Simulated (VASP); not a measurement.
A run of VASP 6.6.1 is set up as follows.

INCAR

```
SYSTEM = H4C
ALGO = Normal
EDIFF = 1E-6
ENCUT = 520
GGA = PE
ISIF = 2
ISMEAR = 0
LASPH = .TRUE.
LCHARG = .FALSE.
LREAL = .FALSE.
LWAVE = .FALSE.
NBANDS = 12
NELM = 60
PREC = Accurate
SIGMA = 0.01
```

File KPOINTS:

```
k-points
0
G
  1 1 1
  0 0 0
```

File POSCAR:

```
H4C
1.0
   12.0000000000      0.0000000000      0.0000000000
    0.0000000000     12.0000000000      0.0000000000
    0.0000000000      0.0000000000     12.0000000000
C H
1 4
Direct
    0.4985080749      0.4975890657      0.4960069146
    0.4430864519      0.4550282021      0.4372947343
    0.5569217569      0.4373150311      0.5318540642
    0.4489575840      0.5353156627      0.5627271303
    0.5450666890      0.5626983566      0.4521527183
```

Potentials or basis: VASP PAW PBE potentials, release 64 (C, H).

Command:

```sh
$ cat potpaw_PBE.64/C/POTCAR potpaw_PBE.64/H/POTCAR > POTCAR
$ mpirun -np 1 vasp_gam > vasp.out
```

Problem. Predict the gap between the frontier levels.

Solution. 8.89 eV.

Problem. Predict the largest force.

Solution. 0.022 eV/Å.

Forces in eV/Å, atoms in the order of the input:
```
C    0.000  0.000  0.000
H   -0.014 -0.010 -0.014
H    0.014 -0.015  0.009
H   -0.012  0.009  0.016
H    0.011  0.016 -0.011
```

Timing: the PBE single point behind this (5 atoms in its input) took 2.2 min of wall time on one MPI rank of Intel Xeon Platinum 8259CL (Skylake/Cascade Lake). The host was shared with other jobs, which can slow a run.
